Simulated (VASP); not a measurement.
Write the native input for VASP 6.6.1 that does the following.

| Property | Result |
| --- | --- |
| Task | single point |
| Functional | PBE |
| Potentials or basis | VASP PAW PBE potentials, release 64 (Sn_d) |
| Cutoff | 500 eV |
| k mesh | 6 × 6 × 6 |
| Occupations | gaussian, width 0.1 eV |
| Spin | no spin polarisation |
| Dipole correction | no |
| Further INCAR settings | ALGO = Normal; EDIFF = 1e-06; NBANDS = 21 |

The structure of Sn lies in POSCAR:

```
Sn
1.0
    0.0000000000      3.2456000000      3.2456000000
    3.2456000000      0.0000000000      3.2456000000
    3.2456000000      3.2456000000      0.0000000000
Sn
2
Direct
    0.5000000000      0.5000000000      0.5000000000
    0.7500000000      0.7500000000      0.7500000000
```

This isn't the form of Sn at room conditions, which is tetragonal (white tin).

These files were run (other wordings do the same):

INCAR

```
SYSTEM = Sn
ALGO = Normal ; EDIFF = 1E-6
ENCUT = 500 ; GGA = PE
GGA_COMPAT = .False. ; ISIF = 2
ISMEAR = 0 ; LASPH = .True.
LCHARG = .False. ; LREAL = .False.
LWAVE = .False. ; NBANDS = 21
NELM = 120 ; PREC = Accurate
SIGMA = 0.1
```

KPOINTS

```
k-points
0
Gamma
  6 6 6
  0 0 0
```

Potentials or basis: VASP PAW PBE potentials, release 64 (Sn_d).

Run with:

```sh
$ cat potpaw_PBE.64/Sn_d/POTCAR > POTCAR
$ mpirun -np 1 vasp_std > vasp.out
```

It gave:

```yaml
Pressure: 3.2 GPa
Band_gap_on_the_k_mesh: zero (bands 14 and 15 overlap by 0.09 eV)
```

Caveat: the cell stands under pressure; spin-orbit coupling is left out, which moves the levels of the heavy elements.

It took 40 s on 1 thread of Intel Xeon 8259CL, on a shared host, peak memory 0.2 GiB.
